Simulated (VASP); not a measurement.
# AlN in VASP: a series of runs

Aim: see how the results for AlN move with the level of theory and the settings. Levels: revPBE+D3(BJ), PBE+D4, PBE+D3(BJ). Tasks: single point.

All numbers are computed with VASP 6.6.1; they aren't measurements. Logs are shortened: lines on timing, memory, paths and dates and some standing lists are left out, and cuts for length are marked.

**1. The cell of the first run**

The cell holds a slab with vacuum, 72 atoms: a = 9.336 Å, b = 9.964 Å, c = 21.788 Å, α = 90.00°, β = 90.00°, γ = 90.00°.

**2. Single point, revPBE+D3(BJ)**

Contents of INCAR:

```
PREC = Accurate
ENCUT = 520
EDIFF = 1E-6
ISMEAR = 0
SIGMA = 0.03
LREAL = Auto
LASPH = True
NELM = 120
ALGO = Normal
ISIF = 2
LWAVE = False
LCHARG = True
GGA = RE
IVDW = 12
LELF = True
LVHAR = True
NBANDS = 186
GGA_COMPAT = False
NELMDL = -8
```

Contents of KPOINTS:

```
regular mesh
0
Gamma
  1 1 1
```

Contents of POSCAR:

```
AlN
1.0
    9.3360000000      0.0000000000      0.0000000000
    0.0000000000      9.9640000000      0.0000000000
    0.0000000000      0.0000000000     21.7884991320
Al N
36 36
Direct
    0.1666666700      0.0000000000      0.1147394300
    0.0000000000      0.2500000000      0.1559702200
   -0.0000084900      0.0047657300      0.2393667300
    0.1666647300      0.2555916700      0.2781891500
    0.1666729500      0.0015693500      0.3655166500
   -0.0000014900      0.2671864400      0.3915646800
    0.1666666700      0.5000000000      0.1147394300
    0.0000000000      0.7500000000      0.1559702200
    0.0000039900      0.5047610500      0.2393634600
    0.1666629900      0.7555792200      0.2781910600
    0.1666498700      0.5015732500      0.3655288400
   -0.0000054000      0.7672520000      0.3915764600
    0.5000000000      0.0000000000      0.1147394300
    0.3333333300      0.2500000000      0.1559702200
    0.3333262300      0.0047626100      0.2393649100
    0.4999980000      0.2555809200      0.2781873900
    0.4999980900      0.0015696400      0.3655238900
    0.3333271800      0.2672311400      0.3915609100
    0.5000000000      0.5000000000      0.1147394300
    0.3333333300      0.7500000000      0.1559702200
    0.3333348000      0.5047711600      0.2393652800
    0.5000004500      0.7555954100      0.2781893500
    0.4999945100      0.5015766500      0.3655232400
    0.3333309700      0.7672187700      0.3915712500
    0.8333333300      0.0000000000      0.1147394300
    0.6666666700      0.2500000000      0.1559702200
    0.6666681100      0.0047615700      0.2393639200
    0.8333315700      0.2555953100      0.2781868100
    0.8333200700      0.0015712400      0.3655208500
    0.6666669300      0.2672309400      0.3915651300
    0.8333333300      0.5000000000      0.1147394300
    0.6666666700      0.7500000000      0.1559702200
    0.6666610200      0.5047662600      0.2393643800
    0.8333327500      0.7555751900      0.2781878800
    0.8333415400      0.5015719700      0.3655282300
    0.6666562400      0.7672097900      0.3915757100
    0.1666666700      0.1885000000      0.1147394300
    0.0000000000      0.4385000000      0.1559702200
   -0.0000020000      0.1947147900      0.2401866800
    0.1666687300      0.4454917200      0.2788471800
    0.1666737900      0.1923445200      0.3629478200
   -0.0000055200      0.4435818200      0.4010404700
    0.1666666700      0.6885000000      0.1147394300
    0.0000000000      0.9385000000      0.1559702200
   -0.0000005000      0.6947069700      0.2401846500
    0.1666579700      0.9454802600      0.2788440400
    0.1666529700      0.6923562300      0.3629607600
   -0.0000034200      0.9436522500      0.4010429600
    0.5000000000      0.1885000000      0.1147394300
    0.3333333300      0.4385000000      0.1559702200
    0.3333298000      0.1947094600      0.2401867200
    0.4999974900      0.4454821800      0.2788457100
    0.4999998200      0.1923539700      0.3629551000
    0.3333217300      0.4436284300      0.4010414300
    0.5000000000      0.6885000000      0.1147394300
    0.3333333300      0.9385000000      0.1559702200
    0.3333326000      0.6947149300      0.2401869400
    0.4999965600      0.9454907400      0.2788443900
    0.4999938300      0.6923508200      0.3629526100
    0.3333365700      0.9436125500      0.4010414100
    0.8333333300      0.1885000000      0.1147394300
    0.6666666700      0.4385000000      0.1559702200
    0.6666669700      0.1947107300      0.2401863800
    0.8333313300      0.4454935300      0.2788469000
    0.8333197600      0.1923476700      0.3629477200
    0.6666669600      0.4436285600      0.4010385200
    0.8333333300      0.6885000000      0.1147394300
    0.6666666700      0.9385000000      0.1559702200
    0.6666640500      0.6947117600      0.2401852200
    0.8333268800      0.9454758000      0.2788457400
    0.8333367700      0.6923602200      0.3629594900
    0.6666570300      0.9436062600      0.4010404000
```

Potentials or basis: VASP PAW PBE potentials, release 64 (Al, N).

On the command line:

```bash
$ cat potpaw_PBE.64/Al/POTCAR potpaw_PBE.64/N/POTCAR > POTCAR
$ mpirun -np 1 vasp_gam > vasp.out
```

OUTCAR:

```text
PREC = Accurate
   ENCUT = 520
   EDIFF = 1E-6
   ISMEAR = 0
   LREAL = Auto
   LASPH = True
   NELM = 120
   ISIF = 2
   GGA = RE
   IVDW = 12
   NELMDL = -8
 IVDW          = 12

 ion  position               nearest neighbor table
   1  0.167  0.000  0.115-  37 1.88  56 1.90  44 1.90  20 3.07  14 3.07   8 3.07   2 3.07  13 3.11
                            25 3.11  15 3.13   3 3.13
   2  0.000  0.250  0.156-  38 1.88  37 1.90  61 1.90  39 1.92   3 3.05   1 3.07   7 3.07  25 3.07
                            31 3.07  28 3.08   4 3.08  14 3.11  26 3.11   9 3.12
   3  1.000  0.005  0.239-  46 1.87  70 1.87  39 1.89  44 1.93   2 3.05  34 3.05  10 3.05  28 3.06
                             4 3.06  27 3.11  15 3.11   8 3.12  25 3.13   1 3.13   5 3.16  29 3.16
   4  0.167  0.256  0.278-  39 1.86  51 1.86  40 1.89  41 1.95  18 2.92   6 2.92   9 3.05  21 3.05
                            15 3.06   3 3.06   2 3.08  14 3.08  11 3.10  28 3.11  16 3.11   5 3.17
   5  0.167  0.002  0.366-  48 1.83  60 1.83  41 1.90  46 1.97  12 2.86  24 2.86  10 3.10  17 3.11
                            29 3.11   6 3.12  18 3.12  15 3.16   3 3.16   4 3.17
   6  1.000  0.267  0.392-  42 1.77  41 1.83  65 1.83  11 2.86  35 2.86   4 2.92  28 2.92  18 3.11
                            30 3.11  29 3.12   5 3.12
   7  0.167  0.500  0.115-  43 1.88  50 1.90  38 1.90  20 3.07  14 3.07   8 3.07   2 3.07  19 3.11
                            31 3.11   9 3.13  21 3.13
   8  0.000  0.750  0.156-  44 1.88  43 1.90  67 1.90  45 1.92   9 3.05   7 3.07   1 3.07  25 3.07
                            31 3.07  34 3.08  10 3.08  32 3.11  20 3.11   3 3.12
   9  0.000  0.505  0.239-  40 1.87  64 1.87  45 1.89  38 1.93   8 3.05   4 3.05  28 3.05  10 3.06
[... 77 lines left out ...]
  59  0.500  0.692  0.363-  36 1.83  24 1.83  23 1.90  22 1.95
  60  0.333  0.944  0.401-  24 1.77  17 1.83   5 1.83
  61  0.833  0.188  0.115-  25 1.88  26 1.90   2 1.90
  62  0.667  0.438  0.156-  26 1.88  31 1.90  19 1.90  33 1.93
  63  0.667  0.195  0.240-  16 1.86  28 1.86  27 1.89  26 1.92
  64  0.833  0.445  0.279-  33 1.87   9 1.87  28 1.89  35 1.97
  65  0.833  0.192  0.363-  30 1.83   6 1.83  29 1.90  28 1.95
  66  0.667  0.444  0.401-  30 1.77  35 1.83  23 1.83
  67  0.833  0.688  0.115-  31 1.88  32 1.90   8 1.90
  68  0.667  0.938  0.156-  32 1.88  25 1.90  13 1.90  27 1.93
  69  0.667  0.695  0.240-  34 1.86  22 1.86  33 1.89  32 1.92
  70  0.833  0.945  0.279-  27 1.87   3 1.87  34 1.89  29 1.97
  71  0.833  0.692  0.363-  12 1.83  36 1.83  35 1.90  34 1.95
  72  0.667  0.944  0.401-  36 1.77  17 1.83  29 1.83

  LATTYP: Found a simple orthorhombic cell.
 ALAT       =     9.3360000000
 B/A-ratio  =     1.0672664953
 C/A-ratio  =     2.3338152455

  Lattice vectors:

 A1 = (   9.3360000000,   0.0000000000,   0.0000000000)
 A2 = (   0.0000000000,   9.9640000000,   0.0000000000)
 A3 = (   0.0000000000,   0.0000000000,  21.7884991320)

Analysis of symmetry for initial positions (statically):
=====================================================================
 Subroutine PRICEL returns:
 Original cell was already a primitive cell.

 Routine SETGRP: Setting up the symmetry group for a
 simple orthorhombic supercell.

 Subroutine GETGRP returns: Found  1 space group operations
 (whereof  1 operations were pure point group operations)
 out of a pool of  8 trial point group operations.

The static configuration has the point symmetry C_1 .

Analysis of symmetry for dynamics (positions and initial velocities):
=====================================================================
 Subroutine PRICEL returns:
 Original cell was already a primitive cell.

 Routine SETGRP: Setting up the symmetry group for a
 simple orthorhombic supercell.

 Subroutine GETGRP returns: Found  1 space group operations
 (whereof  1 operations were pure point group operations)
 out of a pool of  8 trial point group operations.

The dynamic configuration has the point symmetry C_1 .

 Subroutine INISYM returns: Found  1 space group operations
[... 45 lines left out ...]
   NELECT =     288.0000    total number of electrons
   NUPDOWN=      -1.0000    fix difference up-down
   EMIN   =  10.00;   EMAX   =-10.00  energy-range for DOS
   EFERMI =   0.00;   METHOD = LEGACY
   ISMEAR =     0;   SIGMA  =   0.03  broadening in eV -4-tet -1-fermi 0-gaus
   EFERMI_NEDOS =   21; number of points for ismear=-14 and -15
   IALGO  =     38    algorithm
   IMIX   =      4    mixing-type and parameters
     AMIX     =   0.40;   BMIX     =  1.00
     AMIX_MAG =   1.60;   BMIX_MAG =  1.00
  volume/ion in A,a.u.               =      28.15       189.97
  Fermi-wavevector in a.u.,A,eV,Ry     =   0.854276  1.614348  9.929369  0.729788
  Thomas-Fermi vector in A             =   1.970848
   LORBIT       =      0    0 simple, 1 ext, 2 COOP (PROOUT), +10 PAW based schemes
   GGA     = RE    functional components
   LHFCALC =     F    Hartree Fock is set to
   AEXX    =    0.0000 exact exchange contribution
   IVDW    =    12    specifies the selected vdW correction
   LEPSILON=     F    determine dielectric tensor
   LRPA    =     F    only Hartree local field effects (RPA)
 non-spin polarized calculation
 Gauss-broadening in eV      SIGMA  =   0.03
  energy-cutoff  :      520.00
  volume of cell :     2026.85
 maximum number of plane-waves:     27324
 NGX is ok and might be reduce to    70
   NGX = 35   NGY = 37   NGZ = 81

 number of electron     288.0000012 magnetization

 Free energy of the ion-electron system (eV)
  ---------------------------------------------------
  ext. energy  EPLUGINS =         0.00000000
  ---------------------------------------------------
  free energy    TOTEN  =      -486.46988241 eV

  energy without entropy =     -486.46988241  energy(sigma->0) =     -486.46988241

 E-fermi :  -0.4286     XC(G=0):  -4.7550

 val. band max:       -0.5949181927   @ k =   0.0000   0.0000   0.0000
 cond. band min:       0.9482221361   @ k =   0.0000   0.0000   0.0000
 fundamental gap:      1.5431403288
 Fermi energy:        -0.4286146895

 k-point     1 :       0.0000    0.0000    0.0000
  band No.  band energies     occupation
      1     -16.2341      2.00000
      2     -15.6142      2.00000
      3     -15.5499      2.00000
      4     -15.3733      2.00000
      5     -15.3551      2.00000
      6     -15.3550      2.00000
[... 148 lines left out ...]
    155       3.1854      0.00000
    156       3.1856      0.00000
 [bands above 156 left out]

------------------------ aborting loop because EDIFF is reached ----------------------------------------

 Edisp (eV)  -28.99935

 E6    (eV) :    -9.4240

 E8    (eV) :   -19.5754

  FORCE on cell =-STRESS in cart. coord.  units (eV):
  Direction    XX          YY          ZZ          XY          YZ          ZX
  --------------------------------------------------------------------------------------
  -------------------------------------------------------------------------------------
  Total      17.61128   -18.19622   -18.67891     0.00080    -5.29494     0.00418
  in kB      13.92130   -14.38368   -14.76523     0.00064    -4.18553     0.00331
  external pressure =       -5.08 kB  Pullay stress =        0.00 kB

 VOLUME and BASIS-vectors are now :
 -----------------------------------------------------------------------------
  energy-cutoff  :      520.00
  volume of cell :     2026.85
      direct lattice vectors                 reciprocal lattice vectors
     9.336000000  0.000000000  0.000000000     0.107112254  0.000000000  0.000000000
     0.000000000  9.964000000  0.000000000     0.000000000  0.100361301  0.000000000
     0.000000000  0.000000000 21.788499132     0.000000000  0.000000000  0.045895773

 POSITION                                       TOTAL-FORCE (eV/Angst)
 -----------------------------------------------------------------------------------
      1.55600      0.00000      2.50000         0.004298      1.509167      2.140458
      0.00000      2.49100      3.39836         0.000035     -1.234244     -1.472324
      9.33592      0.04749      5.21544         0.000215     -0.001118      0.011786
      1.55598      2.54672      6.06132         0.001753      0.001041     -0.006581
      1.55606      0.01564      7.96406         0.001942      0.003423     -0.107244
      9.33599      2.66225      8.53161        -0.000338     -0.026883     -0.078696
[... 64 lines left out ...]
      7.78003      6.89868      7.90834        -0.000052     -0.032154     -0.024051
      6.22391      9.40209      8.73807         0.001122      0.057450      0.071759
 -----------------------------------------------------------------------------------
    total drift:                               -0.000372      0.038389     -0.026352

  FREE ENERGIE OF THE ION-ELECTRON SYSTEM (eV)
  ---------------------------------------------------
  free  energy   TOTEN  =      -515.4692307655 eV

  energy  without entropy=     -515.4692307655  energy(sigma->0) =     -515.46923077
```

It took 21 min on 1 thread of AMD EPYC 9755, shared host; peak memory 1.5 GiB.

Results:

| Quantity | Value |
| --- | --- |
| Free energy | -515.4692 eV |
| Largest force | 2.619 eV/Å |
| Band gap on the k mesh | 1.54 eV |
| Dispersion energy per atom | -0.403 eV |

Forces on the atoms (eV/Å):
```
Al   0.004  1.509  2.140
Al   0.000 -1.234 -1.472
Al   0.000 -0.001  0.012
Al   0.002  0.001 -0.007
Al   0.002  0.003 -0.107
Al   0.000 -0.027 -0.079
Al   0.004  1.509  2.140
Al   0.000 -1.234 -1.472
Al  -0.001 -0.001  0.013
Al   0.001  0.000 -0.005
Al   0.002  0.003 -0.110
Al   0.000 -0.029 -0.080
Al   0.000  1.510  2.134
Al  -0.004 -1.235 -1.474
Al  -0.003  0.003  0.014
Al   0.000 -0.001 -0.002
Al   0.000  0.001 -0.104
Al   0.001 -0.032 -0.082
Al   0.000  1.510  2.134
Al  -0.004 -1.235 -1.474
Al  -0.003  0.001  0.014
Al   0.000 -0.003 -0.002
Al   0.000  0.000 -0.105
Al  -0.001 -0.032 -0.083
Al  -0.004  1.509  2.140
Al   0.004 -1.235 -1.474
Al   0.002  0.003  0.014
Al  -0.002  0.001 -0.006
Al  -0.002  0.003 -0.109
Al   0.000 -0.032 -0.083
Al  -0.004  1.509  2.140
Al   0.004 -1.235 -1.475
Al   0.004  0.002  0.015
Al  -0.002  0.001 -0.005
Al  -0.002  0.004 -0.110
Al   0.001 -0.033 -0.084
N    0.000 -0.492  0.532
N    0.000  0.213 -1.064
N    0.000 -0.002 -0.001
N    0.000  0.007  0.000
N    0.000 -0.031 -0.024
N    0.000  0.057  0.071
N    0.000 -0.492  0.532
N    0.000  0.213 -1.064
N    0.000 -0.001  0.000
N    0.001  0.007  0.000
N    0.000 -0.031 -0.024
N    0.000  0.056  0.071
N    0.000 -0.492  0.532
N    0.000  0.213 -1.064
N    0.000 -0.002 -0.001
N    0.000  0.008  0.000
N    0.000 -0.031 -0.025
N    0.001  0.056  0.071
N    0.000 -0.492  0.532
N    0.000  0.213 -1.064
N    0.000 -0.001  0.000
N    0.000  0.008  0.000
N    0.000 -0.031 -0.024
N   -0.002  0.057  0.071
N    0.000 -0.492  0.532
N    0.000  0.213 -1.064
N    0.000 -0.002 -0.001
N    0.000  0.008  0.000
N    0.000 -0.031 -0.024
N   -0.001  0.056  0.072
N    0.000 -0.492  0.532
N    0.000  0.213 -1.064
N    0.000 -0.002  0.000
N    0.000  0.008  0.000
N    0.000 -0.032 -0.024
N    0.001  0.057  0.072
```

Levels at points of the mesh, in eV from the valence-band top:
```
           k point  band 142  band 143  band 144  band 145  band 146  band 147
(0.00, 0.00, 0.00)     -0.04     -0.04      0.00      1.54      1.84      2.60
```

Caveat: the k points lie up to 0.67 Å⁻¹ apart; there is no dipole correction, which matters where the two faces differ; the PAW data sets were made with another functional, which shifts forces and pressure a little.

**3. Single point, PBE+D4**

Contents of INCAR:

```
PREC     = Accurate       # precision mode
ENCUT    = 520            # plane-wave cutoff, eV
EDIFF    = 1E-6           # SCF threshold, eV
ISMEAR   = 0              # smearing method
SIGMA    = 0.03           # smearing width, eV
LREAL    = Auto         
LASPH    = T              # aspherical terms in the spheres
NELM     = 120            # most SCF steps
ALGO     = Normal         # electronic algorithm
ISIF     = 2              # what is computed and relaxed
LWAVE    = F              # write WAVECAR
LCHARG   = F              # write CHGCAR
GGA      = PE             # functional
IVDW     = 13             # dispersion correction
NBANDS   = 186            # bands
GGA_COMPAT= F            
NELMDL   = -8
```

KPOINTS is that of step 2.

POSCAR is that of step 2.

Potentials or basis: VASP PAW PBE potentials, release 64 (Al, N).

On the command line:

```bash
$ cat potpaw_PBE.64/Al/POTCAR potpaw_PBE.64/N/POTCAR > POTCAR
$ mpirun -np 1 vasp_gam > vasp.out
```

Wall time 21 min (1 thread of AMD EPYC 9755, shared host); peak memory 1.5 GiB.

The run converged. Its results:

```
Free energy                : -524.2922 eV
Largest force              : 2.610 eV/Å
Band gap on the k mesh     : 1.52 eV
Dispersion energy per atom : -0.241 eV
```

Forces on the atoms (eV/Å):
```
Al   0.004  1.525  2.118
Al   0.000 -1.210 -1.560
Al   0.000  0.000  0.006
Al   0.002 -0.001 -0.004
Al   0.002  0.022 -0.001
Al   0.000 -0.011 -0.026
Al   0.005  1.525  2.118
Al   0.000 -1.210 -1.560
Al  -0.001  0.001  0.007
Al   0.001 -0.001 -0.003
Al   0.002  0.022 -0.003
Al   0.000 -0.013 -0.027
Al   0.000  1.525  2.112
Al  -0.004 -1.210 -1.561
Al  -0.003  0.004  0.008
Al   0.000 -0.003  0.001
Al   0.000  0.020  0.002
Al   0.001 -0.016 -0.029
Al   0.000  1.525  2.111
Al  -0.004 -1.210 -1.562
Al  -0.003  0.003  0.009
Al   0.000 -0.004  0.001
Al   0.000  0.019  0.002
Al  -0.001 -0.017 -0.030
Al  -0.004  1.525  2.118
Al   0.004 -1.210 -1.562
Al   0.003  0.004  0.009
Al  -0.002 -0.001 -0.003
Al  -0.002  0.022 -0.002
Al   0.000 -0.016 -0.030
Al  -0.005  1.525  2.118
Al   0.004 -1.210 -1.562
Al   0.004  0.004  0.009
Al  -0.002 -0.001 -0.002
Al  -0.002  0.022 -0.003
Al   0.001 -0.017 -0.031
N    0.000 -0.524  0.629
N    0.000  0.210 -1.087
N    0.000 -0.004 -0.001
N    0.000 -0.005 -0.005
N    0.000 -0.006 -0.018
N    0.000  0.008 -0.051
N    0.000 -0.524  0.629
N    0.000  0.210 -1.086
N    0.000 -0.004  0.000
N    0.001 -0.005 -0.005
N    0.000 -0.006 -0.018
N    0.000  0.007 -0.051
N    0.000 -0.524  0.629
N    0.000  0.210 -1.086
N    0.000 -0.004 -0.001
N    0.000 -0.004 -0.005
N    0.000 -0.007 -0.018
N    0.001  0.007 -0.051
N    0.000 -0.524  0.629
N    0.000  0.210 -1.086
N    0.000 -0.004  0.000
N    0.000 -0.005 -0.005
N    0.000 -0.006 -0.018
N   -0.002  0.008 -0.051
N    0.000 -0.524  0.629
N    0.000  0.210 -1.086
N    0.000 -0.004 -0.001
N    0.000 -0.005 -0.006
N    0.000 -0.007 -0.017
N   -0.001  0.007 -0.050
N    0.000 -0.524  0.629
N    0.000  0.210 -1.087
N    0.000 -0.004  0.000
N    0.000 -0.004 -0.005
N    0.000 -0.007 -0.018
N    0.001  0.008 -0.050
```

Levels at points of the mesh, in eV from the valence-band top:
```
           k point  band 140  band 141  band 142  band 143  band 144  band 145  band 146  band 147  band 148  band 149
(0.00, 0.00, 0.00)     -0.20     -0.15     -0.04     -0.04      0.00      1.52      1.81      2.57      2.57      2.57
```

Caveat: the k points lie up to 0.67 Å⁻¹ apart; there is no dipole correction, which matters where the two faces differ.

(Part 1 of 2 ends here.)
